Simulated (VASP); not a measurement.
BiSe4:

```xyz
5
Lattice="-3.3115 3.3115 3.3115 3.3115 -3.3115 3.3115 3.3115 3.3115 -3.3115" Properties=species:S:1:pos:R:3 pbc="T T T"
Bi    0.0000    0.0000    0.0000
Se    1.6557    1.6557   -1.6557
Se   -1.6557    1.6557    1.6557
Se    1.6557   -1.6557    1.6557
Se    1.6557    1.6557    1.6557
```

The cell was generated, and may not be a known phase.

- Program: VASP 6.6.1
- Task: relaxation of cell and atoms
- Functional: PBE
- Potentials or basis: VASP PAW PBE potentials, release 64 (Bi_d, Se)
- Cutoff: 500 eV
- k mesh: 4 × 4 × 4
- Occupations: gaussian, width 0.2 eV
- Spin: no spin polarisation

At the start: pressure 2.1 GPa; volume 29.05 Å³/atom.

Problem. Where does the relaxation end?

Solution. Over 3 steps the energy falls by 8.0 meV/atom and the volume is 30.33 Å³/atom (+4.4 %); space group Im-3m (No. 229, to 0.1 Å) before and after.

Step by step:
```csv
step,energy change (eV),largest force (eV/Å),pressure (GPa),volume (Å³)
1,0.0000,0.0000,2.08,145.25
2,-0.0372,0.0000,-0.47,153.33
3,-0.0398,0.0000,0.00,151.63
```

Final structure:
```cif
data_structure
_symmetry_space_group_name_H-M 'P 1'
_symmetry_Int_Tables_number 1
_cell_length_a 5.8183
_cell_length_b 5.8183
_cell_length_c 5.8183
_cell_angle_alpha 109.471
_cell_angle_beta 109.471
_cell_angle_gamma 109.471
_cell_volume 151.63
loop_
_atom_site_label
_atom_site_type_symbol
_atom_site_fract_x
_atom_site_fract_y
_atom_site_fract_z
_atom_site_occupancy
Bi1 Bi 0.00000 0.00000 0.00000 1
Se1 Se 0.00000 0.00000 0.50000 1
Se2 Se 0.50000 0.00000 0.00000 1
Se3 Se 0.00000 0.50000 0.00000 1
Se4 Se 0.50000 0.50000 0.50000 1
```

Caveat: an odd number of electrons without spin polarisation forces a metal; a magnetic or distorted state may lie lower.

The PBE cell relaxation behind this (5 atoms in its input) took 2 min (wall time) on one MPI rank of Intel Xeon 8481C. Command: `mpirun -np 1 vasp_std > vasp.out`. The host was shared, so the time is rough.
